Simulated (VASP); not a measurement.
# ZnCu2SnS4 (I-4) in VASP: notebook, part 2 of 2

VASP 6.6.1. Earlier steps stand in the parts before.

## 3. Single point, PBE

This run uses another cell than the first one, of 20.44 Å³/atom.

Input file INCAR:

```
ALGO = Normal
EDIFF = 1E-7
ENCUT = 520
GGA = PE
ISIF = 2
ISMEAR = -1
LASPH = T
LCHARG = F
LREAL = F
LWAVE = F
NBANDS = 46
NELM = 60
PREC = Accurate
SIGMA = 0.02
```

Input file KPOINTS:

```
k-points
0
Gamma
  6 6 6
```

Input file POSCAR:

```
ZnCu2SnS4
1.0
   -2.7355139874      2.7355139874      5.4618137812
    2.7355139874     -2.7355139874      5.4618137812
    2.7355139874      2.7355139874     -5.4618137812
Zn Cu Sn S
1 2 1 4
Direct
    0.2500000000      0.7500000000      0.5000000000
    0.0000000000      0.0000000000      0.0000000000
    0.7500000000      0.2500000000      0.5000000000
    0.5000000000      0.5000000000      0.0000000000
    0.3711013560      0.8956040120      1.0079437563
    0.1043959880      0.1123397443      0.4754973440
    0.8876602557      0.3631575997     -0.0079437563
    0.6368424003      0.6288986440      0.5245026560
```

Potentials or basis: VASP PAW PBE potentials, release 64 (Zn, Cu, Sn_d, S).

Launch:

```console
$ cat potpaw_PBE.64/Zn/POTCAR potpaw_PBE.64/Cu/POTCAR potpaw_PBE.64/Sn_d/POTCAR potpaw_PBE.64/S/POTCAR > POTCAR
$ mpirun -np 1 vasp_std > vasp.out
```

OUTCAR:

```text
EDIFF = 1E-7
   ENCUT = 520
   GGA = PE
   ISIF = 2
   ISMEAR = -1
   LASPH = T
   LREAL = F
   NELM = 60
   PREC = Accurate

 ion  position               nearest neighbor table
   1  0.250  0.750  0.500-   8 2.37   7 2.37   6 2.37   5 2.37
   2  0.000  0.000  0.000-   5 2.32   6 2.32   8 2.32   7 2.32
   3  0.750  0.250  0.500-   7 2.32   6 2.32   5 2.32   8 2.32
   4  0.500  0.500  0.000-   7 2.47   5 2.47   6 2.47   8 2.47
   5  0.371  0.896  0.008-   3 2.32   2 2.32   1 2.37   4 2.47
   6  0.104  0.112  0.475-   3 2.32   2 2.32   1 2.37   4 2.47
   7  0.888  0.363  0.992-   3 2.32   2 2.32   1 2.37   4 2.47
   8  0.637  0.629  0.525-   3 2.32   2 2.32   1 2.37   4 2.47

  LATTYP: Found a body centered tetragonal cell.
 ALAT       =     5.4710279748
 C/A-ratio  =     1.9966316408

  Lattice vectors:

 A1 = (  -2.7355139874,   2.7355139874,   5.4618137812)
 A2 = (   2.7355139874,  -2.7355139874,   5.4618137812)
 A3 = (   2.7355139874,   2.7355139874,  -5.4618137812)

Analysis of symmetry for initial positions (statically):
=====================================================================
 Subroutine PRICEL returns:
 Original cell was already a primitive cell.

 Routine SETGRP: Setting up the symmetry group for a
 body centered tetragonal supercell.

 Subroutine GETGRP returns: Found  4 space group operations
 (whereof  4 operations were pure point group operations)
 out of a pool of 16 trial point group operations.

The static configuration has the point symmetry S_4 .

Analysis of symmetry for dynamics (positions and initial velocities):
=====================================================================
 Subroutine PRICEL returns:
 Original cell was already a primitive cell.

 Routine SETGRP: Setting up the symmetry group for a
 body centered tetragonal supercell.

 Subroutine GETGRP returns: Found  4 space group operations
 (whereof  4 operations were pure point group operations)
 out of a pool of 16 trial point group operations.

The dynamic configuration has the point symmetry S_4 .

 Subroutine INISYM returns: Found  4 space group operations
 (whereof  4 operations are pure point group operations),
 and found     1 'primitive' translations

----------------------------------------------------------------------------------------

                                     Primitive cell

  volume of cell :     163.4838

  direct lattice vectors                    reciprocal lattice vectors
    -2.735513987  2.735513987  5.461813781     0.000000000  0.182781007  0.091544681
     2.735513987 -2.735513987  5.461813781     0.182781007  0.000000000  0.091544681
     2.735513987  2.735513987 -5.461813781     0.182781007  0.182781007  0.000000000

  length of vectors
     6.693092210  6.693092210  6.693092210     0.204424375  0.204424375  0.258491378

  position of ions in fractional coordinates (direct lattice)
     0.250000000  0.750000000  0.500000000
     0.000000000  0.000000000  0.000000000
     0.750000000  0.250000000  0.500000000
     0.500000000  0.500000000  0.000000000
     0.371101356  0.895604012  0.007943756
     0.104395988  0.112339744  0.475497344
     0.887660256  0.363157600  0.992056244
[... 35 lines left out ...]
 ===========================================

 Found     36 irreducible k-points:

 Following reciprocal coordinates:
            Coordinates               Weight
  0.000000  0.000000  0.000000      1.000000
  0.166667  0.000000  0.000000      8.000000
  0.333333  0.000000 -0.000000      8.000000
  0.500000  0.000000 -0.000000      4.000000
  0.166667  0.166667 -0.000000      8.000000
  0.333333  0.166667 -0.000000      8.000000
[... 16 lines left out ...]
  0.333333 -0.333333  0.166667      4.000000
 -0.166667  0.333333  0.166667      8.000000
 [... further k-points ...]
   k-points           NKPTS =     36   k-points in BZ     NKDIM =     36   number of bands    NBANDS=     46
   number of dos      NEDOS =    301   number of ions     NIONS =      8
   total plane-waves  NPLWV = 125000
   dimension x,y,z NGX =    50 NGY =   50 NGZ =   50
   dimension x,y,z NGXF=   100 NGYF=  100 NGZF=  100
   ions per type =               1   2   1   4
   NGX,Y,Z   is equivalent  to a cutoff of  12.42, 12.42, 12.42 a.u.
   NGXF,Y,Z  is equivalent  to a cutoff of  24.84, 24.84, 24.84 a.u.
 SYSTEM =  unknown system
   PREC   = accura    normal or accurate (medium, high low for compatibility)
   ISTART =      0    job   : 0-new  1-cont  2-samecut
   ICHARG =      2    charge: 1-file 2-atom 10-const
   ISPIN  =      1    spin polarized calculation?
   LNONCOLLINEAR =      F non collinear calculations
   LSORBIT =      F    spin-orbit coupling
   LASPH  =      T    aspherical Exc in radial PAW
   ENCUT  =  520.0 eV  38.22 Ry    6.18 a.u.  12.44 12.44 12.44*2*pi/ulx,y,z
   NELM   =     60;   NELMIN=  2; NELMDL= -5     # of ELM steps
   EDIFF  = 0.1E-06   stopping-criterion for ELM
   LREAL  =      F    real-space projection
   EDIFFG = 0.1E-05   stopping-criterion for IOM
   NSW    =      0    number of steps for IOM
   IBRION =     -1    ionic relax: 0-MD 1-quasi-New 2-CG
   NFREE  =      0    steps in history (QN), initial steepest desc. (CG)
   ISIF   =      2    stress and relaxation
   ISYM   =      2    0-nonsym 1-usesym 2-fastsym
   POTIM  = 0.5000    time-step for ionic-motion
   TEBEG  =    0.0;   TEEND  =   0.0 temperature during run
   PSTRESS=    0.0 pullay stress
   NELECT =      72.0000    total number of electrons
   NUPDOWN=      -1.0000    fix difference up-down
   EMIN   =  10.00;   EMAX   =-10.00  energy-range for DOS
   EFERMI =   0.00;   METHOD = LEGACY
   ISMEAR =    -1;   SIGMA  =   0.02  broadening in eV -4-tet -1-fermi 0-gaus
   EFERMI_NEDOS =   21; number of points for ismear=-14 and -15
   IALGO  =     38    algorithm
   IMIX   =      4    mixing-type and parameters
     AMIX     =   0.40;   BMIX     =  1.00
     AMIX_MAG =   1.60;   BMIX_MAG =  1.00
  volume/ion in A,a.u.               =      20.44       137.91
  Fermi-wavevector in a.u.,A,eV,Ry     =   1.245549  2.353746 21.107967  1.551392
  Thomas-Fermi vector in A             =   2.379766
   LORBIT       =      0    0 simple, 1 ext, 2 COOP (PROOUT), +10 PAW based schemes
   GGA     = PE    functional components
   LHFCALC =     F    Hartree Fock is set to
   AEXX    =    0.0000 exact exchange contribution
   IVDW    =     0    specifies the selected vdW correction
   LEPSILON=     F    determine dielectric tensor
   LRPA    =     F    only Hartree local field effects (RPA)
 non-spin polarized calculation
  energy-cutoff  :      520.00
  volume of cell :      163.48
 maximum number of plane-waves:      4428
 NGX is ok and might be reduce to    50

 number of electron      72.0000035 magnetization

 Free energy of the ion-electron system (eV)
  ---------------------------------------------------
  ext. energy  EPLUGINS =         0.00000000
  ---------------------------------------------------
  free energy    TOTEN  =       -32.59801664 eV

  energy without entropy =      -32.59783679  energy(sigma->0) =      -32.59792671

 E-fermi :   4.7275     XC(G=0):  -9.6943

 val. band max:        4.6906475955   @ k =   0.0000   0.0000   0.0000
 cond. band min:       4.7611995561   @ k =   0.0000   0.0000   0.0000
 fundamental gap:      0.0705519606
 Fermi energy:         4.7275308422

 k-point     1 :       0.0000    0.0000    0.0000
  band No.  band energies     occupation
      1     -17.5623      2.00000
      2     -17.5587      2.00000
      3     -17.5587      2.00000
      4     -17.4920      2.00000
      5     -17.4879      2.00000
      6      -9.6884      2.00000
[... 1165 lines left out ...]
     45      10.5386      0.00000
     46      10.8318      0.00000

 [... further k-points ...]
[... 5 lines left out ...]
  --------------------------------------------------------------------------------------
  -------------------------------------------------------------------------------------
  Total        0.0444165      0.0444165      0.1100501      0.0000001      0.0000000      0.0000000
  in kB        0.4352915      0.4352915      1.0785153      0.0000006      0.0000000      0.0000000
  external PRESSURE =       0.6496995 kB  Pullay stress =       0.0000000 kB

 VOLUME and BASIS-vectors are now :
 -----------------------------------------------------------------------------
  energy-cutoff  :      520.00
  volume of cell :      163.48
      direct lattice vectors                 reciprocal lattice vectors
    -2.735513987  2.735513987  5.461813781     0.000000000  0.182781007  0.091544681
     2.735513987 -2.735513987  5.461813781     0.182781007  0.000000000  0.091544681
     2.735513987  2.735513987 -5.461813781     0.182781007  0.182781007  0.000000000

 POSITION                                       TOTAL-FORCE (eV/Angst)
 -----------------------------------------------------------------------------------
      2.73551      0.00000      2.73091        -0.000000      0.000000      0.000000
      0.00000      0.00000      0.00000        -0.000000      0.000000     -0.000000
      0.00000      2.73551      2.73091        -0.000000      0.000000      0.000000
      0.00000      0.00000      5.46181        -0.000000      0.000000      0.000000
      1.45651     -1.41305      6.87512        -0.026915      0.014660     -0.014130
      1.32246      1.27900     -1.41331         0.014660      0.026915      0.014130
      1.27900      4.14857      1.41331         0.026915     -0.014660     -0.014130
      1.41305      1.45651      4.04851        -0.014660     -0.026915      0.014130
 -----------------------------------------------------------------------------------
    total drift:                                0.000015      0.000015      0.000018

  FREE ENERGIE OF THE ION-ELECTRON SYSTEM (eV)
  ---------------------------------------------------
  free  energy   TOTEN  =       -32.5980166389 eV

  energy  without entropy=      -32.5978367888  energy(sigma->0) =      -32.59792671
```

Run time: 4.1 min. Hardware: 1 thread of Intel Xeon 6975P-C (Granite Rapids), shared host; peak memory 0.52 GiB.

What came out:

| Item | Value |
| --- | --- |
| Free energy | -32.5980 eV |
| Pressure | 0.1 GPa |
| Largest force | 0.034 eV/Å |
| Band gap on the k mesh | 0.07 eV |

Forces in eV/Å, atoms in the order of the input:
```
Zn   0.000  0.000  0.000
Cu   0.000  0.000  0.000
Cu   0.000  0.000  0.000
Sn   0.000  0.000  0.000
S   -0.027  0.015 -0.014
S    0.015  0.027  0.014
S    0.027 -0.015 -0.014
S   -0.015 -0.027  0.014
```

Caveat: semilocal functionals underestimate gaps, and a narrow one can read as zero; spin-orbit coupling is left out, which moves the levels of the heavy elements.
